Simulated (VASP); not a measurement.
# Cu3Te: single point with PBE

Cu3Te:

```xyz
4
Lattice="3.9467 0.0000 0.0000 0.0000 3.9467 0.0000 0.0000 0.0000 3.9467" Properties=species:S:1:pos:R:3 pbc="T T T"
Cu    0.0000    1.9733    1.9733
Cu    1.9733    0.0000    1.9733
Cu    1.9733    1.9733    0.0000
Te    0.0000    0.0000    0.0000
```

- Program: VASP 6.6.1
- Task: single point
- Functional: PBE
- Potentials or basis: VASP PAW PBE potentials, release 64 (Cu, Te)
- Cutoff: 600 eV
- k mesh: 5 × 5 × 5
- Occupations: methfessel-paxton, width 0.1 eV
- Spin: no spin polarisation
- Dipole correction: no
- Further INCAR settings: ALGO = Normal; EDIFF = 1e-06; NBANDS = 28

```json
{
  "Pressure": "2.0 GPa",
  "Band gap on the k mesh": "zero (an odd number of electrons rules out a gap without spin polarisation)"
}
```

Levels at points of the mesh, in eV from the Fermi level:
```tsv
k point	band 16	band 17	band 18	band 19	band 20	band 21	band 22	band 23	band 24	band 25
(0.00, 0.00, 0.00)	-2.46	-2.31	-2.31	-2.31	-1.30	2.56	2.56	5.97	5.97	5.97
```

Run time: 33 s on 1 thread of Intel(R) Xeon(R) Processor (Emerald Rapids), with other jobs on the host, peak memory 0.18 GiB.

Caveat: spin-orbit coupling is left out, which moves the levels of the heavy elements.
